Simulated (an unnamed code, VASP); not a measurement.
One calculation of I, two programs

```
CELL_PARAMETERS angstrom
2.40686 1.38960 2.06246
-2.40686 1.38960 2.06246
0.00000 -2.77920 2.06246
ATOMIC_POSITIONS crystal
I 0.50000 0.50000 0.50000
```

Alike in both runs: task relaxation of cell and atoms; functional PBE; k mesh 18 × 18 × 18; occupations gaussian, width 0.1 eV; no spin polarisation.

```csv
,VASP,unnamed code
version,VASP 6.6.1,unnamed code
potentials or method,"VASP PAW PBE potentials, release 64 (I)","scalar-relativistic, plane waves, PAW"
plane-wave cutoff (eV),600,420
valence electrons in the cell,7,17
```

```csv
,VASP,unnamed code,unnamed code less VASP
"gap on the k mesh at the Fermi level, each at its own relaxed structure (eV)",none,none,-
relaxed volume (Å³/atom),41.47,41.54,+0.068
relaxed length of the cell vector where the two differ most in proportion (Å),3.461,3.463,+0.0018
```

A gap of «none» marks a metal or a gap that the smearing closes. VASP's potentials hold 7 valence electrons a cell and the unnamed code's 17, so a difference there can come from the potentials and not from the codes.

Neither program's run includes spin-orbit coupling.
